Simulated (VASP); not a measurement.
A run of VASP 6.6.1:

The input INCAR:

```
SYSTEM = Sc3GaN
  PREC = Accurate
  ENCUT = 520
  EDIFF = 1E-6
  ISMEAR = 1
  SIGMA = 0.1
  LREAL = .False.
  LASPH = .True.
  NELM = 120
  ALGO = Normal
  ISIF = 2
  LWAVE = .False.
  LCHARG = .False.
  LDIPOL = .True.
  IDIPOL = 3
  DIPOL = 0.5 0.5 0.530
  GGA = PE
  IVDW = 13
  NBANDS = 34
  GGA_COMPAT = .False.
  NELMDL = -8
```

Contents of KPOINTS:

```
Automatic mesh
0
Gamma
  12 12 1
  0 0 0
```

POSCAR

```
Sc3GaN
1.0
    3.2009321941      0.0000000000      0.0000000000
   -1.6004660971      2.7720885958      0.0000000000
    0.0000000000      0.0000000000     22.0120043031
Sc Ga N
3 1 1
Direct
    0.3333333333      0.6666666667      0.3180082969
    0.6666666667      0.3333333333      0.4357642656
    0.3333333333      0.6666666667      0.5622687650
    1.0000000000      0.0000000000      0.6632321976
    0.3333333333      0.6666666667      0.6685703343
```

Potentials or basis: VASP PAW PBE potentials, release 64 (Sc_sv, Ga_d, N).

Command:

```sh
$ cat potpaw_PBE.64/Sc_sv/POTCAR potpaw_PBE.64/Ga_d/POTCAR potpaw_PBE.64/N/POTCAR > POTCAR
$ mpirun -np 1 vasp_std > vasp.out
```

Hardware: 1 thread of Intel(R) Xeon(R) Processor (Emerald Rapids), with other jobs on the host.

How long does it take, and how much memory?

Wall time 4.4 min on 1 thread of Intel(R) Xeon(R) Processor (Emerald Rapids) (shared host), peak memory 0.37 GiB. Counts: scf iterations 34, k points 19.
